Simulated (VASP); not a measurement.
# Fe2CuN2 (C2/m) in VASP: single point with PBE

Aim: the single point of Fe2CuN2 with PBE.

All numbers are computed with VASP 6.6.1; they aren't measurements. Logs are shortened: lines on timing, memory, paths and dates and some standing lists are left out, and cuts for length are marked.

**1. The cell of the first run**

The typed cell holds 5 atoms: a = 2.969 Å, b = 2.969 Å, c = 6.928 Å, α = 90.03°, β = 90.03°, γ = 59.99°.

**2. Single point, PBE**

Contents of INCAR:

```
  PREC = Accurate
  ENCUT = 520
  EDIFF = 1E-6
  ISMEAR = 0
  SIGMA = 0.1
  LREAL = F
  LASPH = T
  NELM = 60
  ALGO = Normal
  ISIF = 2
  LWAVE = F
  LCHARG = F
  GGA = PE
  NBANDS = 26
```

Contents of KPOINTS:

```
Automatic mesh
0
Gamma
  14 14 6
```

Contents of POSCAR:

```
Fe2CuN2
1.0
    2.5716541121     -1.4845296691      0.0034235108
    2.5716541121      1.4845296691      0.0034235108
   -0.0127557249      0.0000000000      6.9277571511
Fe Cu N
2 1 2
Direct
    0.1666137223      0.1666137223      0.8406528875
    0.8333862777      0.8333862777      0.1593471125
    0.5000000000      0.5000000000      0.5000000000
    0.5001235739      0.5001235739      0.2280799766
    0.4998764261      0.4998764261      0.7719200234
```

Potentials or basis: VASP PAW PBE potentials, release 64 (Fe, Cu, N).

The run is started by

```
$ cat potpaw_PBE.64/Fe/POTCAR potpaw_PBE.64/Cu/POTCAR potpaw_PBE.64/N/POTCAR > POTCAR
$ mpirun -np 1 vasp_std > vasp.out
```

OUTCAR:

```text
PREC = Accurate
   ENCUT = 520
   EDIFF = 1E-6
   ISMEAR = 0
   LREAL = F
   LASPH = T
   NELM = 60
   ISIF = 2
   GGA = PE

 ion  position               nearest neighbor table
   1  0.167  0.167  0.841-   5 1.78   5 1.78   5 1.78   2 2.80   2 2.80   2 2.80   3 2.92   3 2.92
                             3 2.92
   2  0.833  0.833  0.159-   4 1.78   4 1.78   4 1.78   1 2.80   1 2.80   1 2.80   3 2.92   3 2.92
                             3 2.92
   3  0.500  0.500  0.500-   4 1.88   5 1.88   1 2.92   1 2.92   2 2.92   2 2.92   1 2.92   2 2.92

   4  0.500  0.500  0.228-   2 1.78   2 1.78   2 1.78   3 1.88
   5  0.500  0.500  0.772-   1 1.78   1 1.78   1 1.78   3 1.88

  LATTYP: Found a base centered monoclinic cell.
 ALAT       =     5.1433127817
 B/A-ratio  =     0.5772659498
 C/A-ratio  =     1.3469468392
 COS(beta)  =    -0.0005099990

  Lattice vectors:

 A1 = (   2.5716541121,  -1.4845296691,   0.0034235108)
 A2 = (   2.5716541121,   1.4845296691,   0.0034235108)
 A3 = (  -0.0127557249,   0.0000000000,   6.9277571511)

Analysis of symmetry for initial positions (statically):
=====================================================================
 Subroutine PRICEL returns:
 Original cell was already a primitive cell.

 Routine SETGRP: Setting up the symmetry group for a
 base centered monoclinic supercell.

 Subroutine GETGRP returns: Found  4 space group operations
 (whereof  4 operations were pure point group operations)
 out of a pool of  4 trial point group operations.

The static configuration has the point symmetry C_2h.

Analysis of symmetry for dynamics (positions and initial velocities):
=====================================================================
 Subroutine PRICEL returns:
 Original cell was already a primitive cell.

 Routine SETGRP: Setting up the symmetry group for a
 base centered monoclinic supercell.

 Subroutine GETGRP returns: Found  4 space group operations
 (whereof  4 operations were pure point group operations)
 out of a pool of  4 trial point group operations.

The dynamic configuration has the point symmetry C_2h.

 Subroutine INISYM returns: Found  4 space group operations
 (whereof  4 operations are pure point group operations),
 and found     1 'primitive' translations

----------------------------------------------------------------------------------------

                                     Primitive cell

  volume of cell :      52.8963

  direct lattice vectors                    reciprocal lattice vectors
     2.571654112 -1.484529669  0.003423511     0.194426915 -0.336807011  0.000357988
     2.571654112  1.484529669  0.003423511     0.194426915  0.336807011  0.000357988
    -0.012755725  0.000000000  6.927757151    -0.000192161  0.000000000  0.144346507

  length of vectors
     2.969384605  2.969384605  6.927768894     0.388897050  0.388897050  0.144346635

  position of ions in fractional coordinates (direct lattice)
     0.166613722  0.166613722  0.840652887
     0.833386278  0.833386278  0.159347113
     0.500000000  0.500000000  0.500000000
     0.500123574  0.500123574  0.228079977
     0.499876426  0.499876426  0.771920023

  ion indices of the primitive-cell ions
   primitive index   ion index
                 1           1
                 2           2
                 3           3
                 4           4
                 5           5

----------------------------------------------------------------------------------------

 KPOINTS: Automatic mesh

Automatic generation of k-mesh.
 Grid dimensions read from file:
 generate k-points for:   14   14    6

 Generating k-lattice:

  Cartesian coordinates                     Fractional coordinates (reciprocal lattice)
     0.013887637 -0.024057644  0.000025571     0.071428571 -0.000000000  0.000000000
     0.013887637  0.024057644  0.000025571    -0.000000000  0.071428571  0.000000000
    -0.000032027  0.000000000  0.024057751     0.000000000  0.000000000  0.166666667

  Length of vectors
     0.027778361  0.027778361  0.024057773

  Shift w.r.t. Gamma in fractional coordinates (k-lattice)
     0.000000000  0.000000000  0.000000000

 Subroutine IBZKPT returns following result:
 ===========================================

 Found    324 irreducible k-points:

 Following reciprocal coordinates:
            Coordinates               Weight
  0.000000  0.000000  0.000000      1.000000
  0.071429 -0.000000  0.000000      4.000000
  0.142857  0.000000  0.000000      4.000000
  0.214286 -0.000000  0.000000      4.000000
  0.285714 -0.000000  0.000000      4.000000
  0.357143 -0.000000  0.000000      4.000000
[... 16 lines left out ...]
  0.214286  0.142857  0.000000      4.000000
  0.285714  0.142857  0.000000      4.000000
 [... further k-points ...]
   k-points           NKPTS =    324   k-points in BZ     NKDIM =    324   number of bands    NBANDS=     26
   number of dos      NEDOS =    301   number of ions     NIONS =      5
   total plane-waves  NPLWV =  31104
   dimension x,y,z NGX =    24 NGY =   24 NGZ =   54
   dimension x,y,z NGXF=    48 NGYF=   48 NGZF=  108
   ions per type =               2   1   2
   NGX,Y,Z   is equivalent  to a cutoff of  13.44, 13.44, 12.96 a.u.
   NGXF,Y,Z  is equivalent  to a cutoff of  26.87, 26.87, 25.92 a.u.
 SYSTEM =  unknown system
   PREC   = accura    normal or accurate (medium, high low for compatibility)
   ISTART =      0    job   : 0-new  1-cont  2-samecut
   ICHARG =      2    charge: 1-file 2-atom 10-const
   ISPIN  =      1    spin polarized calculation?
   LNONCOLLINEAR =      F non collinear calculations
   LSORBIT =      F    spin-orbit coupling
   LASPH  =      T    aspherical Exc in radial PAW
   ENCUT  =  520.0 eV  38.22 Ry    6.18 a.u.   5.52  5.52 12.88*2*pi/ulx,y,z
   NELM   =     60;   NELMIN=  2; NELMDL= -5     # of ELM steps
   EDIFF  = 0.1E-05   stopping-criterion for ELM
   LREAL  =      F    real-space projection
   EDIFFG = 0.1E-04   stopping-criterion for IOM
   NSW    =      0    number of steps for IOM
   IBRION =     -1    ionic relax: 0-MD 1-quasi-New 2-CG
   NFREE  =      0    steps in history (QN), initial steepest desc. (CG)
   ISIF   =      2    stress and relaxation
   ISYM   =      2    0-nonsym 1-usesym 2-fastsym
   POTIM  = 0.5000    time-step for ionic-motion
   TEBEG  =    0.0;   TEEND  =   0.0 temperature during run
   PSTRESS=    0.0 pullay stress
   NELECT =      37.0000    total number of electrons
   NUPDOWN=      -1.0000    fix difference up-down
   EMIN   =  10.00;   EMAX   =-10.00  energy-range for DOS
   EFERMI =   0.00;   METHOD = LEGACY
   ISMEAR =     0;   SIGMA  =   0.10  broadening in eV -4-tet -1-fermi 0-gaus
   EFERMI_NEDOS =   21; number of points for ismear=-14 and -15
   IALGO  =     38    algorithm
   IMIX   =      4    mixing-type and parameters
     AMIX     =   0.40;   BMIX     =  1.00
     AMIX_MAG =   1.60;   BMIX_MAG =  1.00
  volume/ion in A,a.u.               =      10.58        71.39
  Fermi-wavevector in a.u.,A,eV,Ry     =   1.453228  2.746202 28.733749  2.111871
  Thomas-Fermi vector in A             =   2.570519
   LORBIT       =      0    0 simple, 1 ext, 2 COOP (PROOUT), +10 PAW based schemes
   GGA     = PE    functional components
   LHFCALC =     F    Hartree Fock is set to
   AEXX    =    0.0000 exact exchange contribution
   IVDW    =     0    specifies the selected vdW correction
   LEPSILON=     F    determine dielectric tensor
   LRPA    =     F    only Hartree local field effects (RPA)
 non-spin polarized calculation
 Gauss-broadening in eV      SIGMA  =   0.10
  energy-cutoff  :      520.00
  volume of cell :       52.90
 maximum number of plane-waves:      1462
 NGX is ok and might be reduce to    24

 number of electron      36.9999981 magnetization

 Free energy of the ion-electron system (eV)
  ---------------------------------------------------
  ext. energy  EPLUGINS =         0.00000000
  ---------------------------------------------------
  free energy    TOTEN  =       -36.34487825 eV

  energy without entropy =      -36.33079354  energy(sigma->0) =      -36.33783590

 E-fermi :   5.8338     XC(G=0): -12.1168

 val. band max:        5.8334051523   @ k =  -0.2857   0.1429   0.1667
 cond. band min:       5.8376711394   @ k =  -0.4286   0.3571   0.5000
 fundamental gap:      0.0042659871
 Fermi energy:         5.8337718116

 k-point     1 :       0.0000    0.0000    0.0000
  band No.  band energies     occupation
      1     -11.0499      2.00000
      2     -10.4882      2.00000
      3      -2.0944      2.00000
      4      -0.2109      2.00000
      5      -0.2102      2.00000
      6      -0.0807      2.00000
[... 18 lines left out ...]
     25      11.2182      0.00000
     26      12.3483      0.00000

 k-point     2 :       0.0714   -0.0000    0.0000
  band No.  band energies     occupation
      1     -10.9937      2.00000
      2     -10.4389      2.00000
      3      -2.0348      2.00000
      4      -0.2638      2.00000
      5      -0.1952      2.00000
      6      -0.1653      2.00000
[... 18 lines left out ...]
     25      11.2060      0.00000
     26      12.5565      0.00000

 k-point     3 :       0.1429    0.0000    0.0000
  band No.  band energies     occupation
      1     -10.8339      2.00000
      2     -10.2992      2.00000
      3      -1.8706      2.00000
      4      -0.4543      2.00000
      5      -0.3987      2.00000
      6      -0.0361      2.00000
[... 18 lines left out ...]
     25      11.1271      0.00000
     26      13.0877      0.00000

 k-point     4 :       0.2143   -0.0000    0.0000
  band No.  band energies     occupation
      1     -10.5969      2.00000
      2     -10.0927      2.00000
      3      -1.6504      2.00000
      4      -0.7325      2.00000
      5      -0.5477      2.00000
      6       0.1559      2.00000
[... 18 lines left out ...]
     25      10.9040      0.00000
     26      13.7897      0.00000

 k-point     5 :       0.2857   -0.0000    0.0000
  band No.  band energies     occupation
      1     -10.3251      2.00000
      2      -9.8571      2.00000
      3      -1.4676      2.00000
      4      -0.9512      2.00000
      5      -0.6142      2.00000
      6       0.3759      2.00000
[... 18 lines left out ...]
     25      10.5716      0.00000
     26      14.5150      0.00000

 k-point     6 :       0.3571   -0.0000    0.0000
  band No.  band energies     occupation
      1     -10.0718      2.00000
      2      -9.6387      2.00000
      3      -1.4058      2.00000
      4      -1.0750      2.00000
      5      -0.5402      2.00000
      6       0.5794      2.00000
[... 427 lines left out ...]
 k-point    21 :      -0.0714    0.0714    0.0000
  band No.  band energies     occupation
      1     -10.8857      2.00000
      2     -10.3443      2.00000
      3      -1.9224      2.00000
      4      -0.3717      2.00000
      5      -0.3580      2.00000
      6      -0.0775      2.00000
[... 18 lines left out ...]
     25      11.1633      0.00000
     26      12.9260      0.00000

 k-point    22 :       0.1429    0.1429    0.0000
  band No.  band energies     occupation
      1     -10.8340      2.00000
      2     -10.2992      2.00000
      3      -1.8706      2.00000
      4      -0.4545      2.00000
      5      -0.3993      2.00000
      6      -0.0356      2.00000
[... 18 lines left out ...]
     25      11.1270      0.00000
     26      13.0876      0.00000

 k-point    23 :       0.2143    0.1429    0.0000
  band No.  band energies     occupation
      1     -10.6872      2.00000
      2     -10.1712      2.00000
      3      -1.7253      2.00000
      4      -0.6188      2.00000
      5      -0.5042      2.00000
      6       0.0816      2.00000
[... 18 lines left out ...]
     25      11.0208      0.00000
     26      13.5478      0.00000

 k-point    24 :       0.2857    0.1429    0.0000
  band No.  band energies     occupation
      1     -10.4709      2.00000
      2      -9.9830      2.00000
      3      -1.5186      2.00000
      4      -0.7786      2.00000
      5      -0.6277      2.00000
      6       0.2428      2.00000
[... 18 lines left out ...]
     25      10.8394      0.00000
     26      14.2125      0.00000

 [... further k-points ...]

------------------------ aborting loop because EDIFF is reached ----------------------------------------

  FORCE on cell =-STRESS in cart. coord.  units (eV):
  Direction    XX          YY          ZZ          XY          YZ          ZX
  --------------------------------------------------------------------------------------
  -------------------------------------------------------------------------------------
  Total        0.7389950      0.7416860      0.3078244      0.0000000      0.0000000      0.0034842
  in kB       22.3834445     22.4649542      9.3237025      0.0000000      0.0000000      0.1055320
  external PRESSURE =      18.0573670 kB  Pullay stress =       0.0000000 kB

 VOLUME and BASIS-vectors are now :
 -----------------------------------------------------------------------------
  energy-cutoff  :      520.00
  volume of cell :       52.90
      direct lattice vectors                 reciprocal lattice vectors
     2.571654112 -1.484529669  0.003423511     0.194426915 -0.336807011  0.000357988
     2.571654112  1.484529669  0.003423511     0.194426915  0.336807011  0.000357988
    -0.012755725  0.000000000  6.927757151    -0.000192161  0.000000000  0.144346507

 POSITION                                       TOTAL-FORCE (eV/Angst)
 -----------------------------------------------------------------------------------
      0.84622      0.00000      5.82498        -0.000135     -0.000000      0.126385
      4.28433      0.00000      1.10962         0.000135     -0.000000     -0.126385
      2.56528      0.00000      3.46730         0.000000      0.000000     -0.000000
      2.56938      0.00000      1.58351        -0.000326     -0.000000      0.083304
      2.56117      0.00000      5.35110         0.000326     -0.000000     -0.083304
 -----------------------------------------------------------------------------------
    total drift:                                0.000000      0.000000      0.000000

  FREE ENERGIE OF THE ION-ELECTRON SYSTEM (eV)
  ---------------------------------------------------
  free  energy   TOTEN  =       -36.3448782526 eV

  energy  without entropy=      -36.3307935396  energy(sigma->0) =      -36.33783590
```

Wall time 3.9 min (1 thread of AMD EPYC 9R45 (Zen 5), shared host); peak memory 0.5 GiB.

Results:

| Quantity | Value |
| --- | --- |
| Free energy | -36.3449 eV |
| Pressure | 1.8 GPa |
| Largest force | 0.126 eV/Å |
| Band gap on the k mesh | zero (an odd number of electrons rules out a gap without spin polarisation) |

Forces in eV/Å, atoms in the order of the input:
```
Fe   0.000  0.000  0.126
Fe   0.000  0.000 -0.126
Cu   0.000  0.000  0.000
N    0.000  0.000  0.083
N    0.000  0.000 -0.083
```

Stress tensor (GPa, compression positive):
```
2.24 0.00 0.01
0.00 2.25 0.00
0.01 0.00 0.93
```

Caveat: the run has no spin polarisation. Spin polarisation is off, so any magnetic state and its effect on volume and gap are missing.
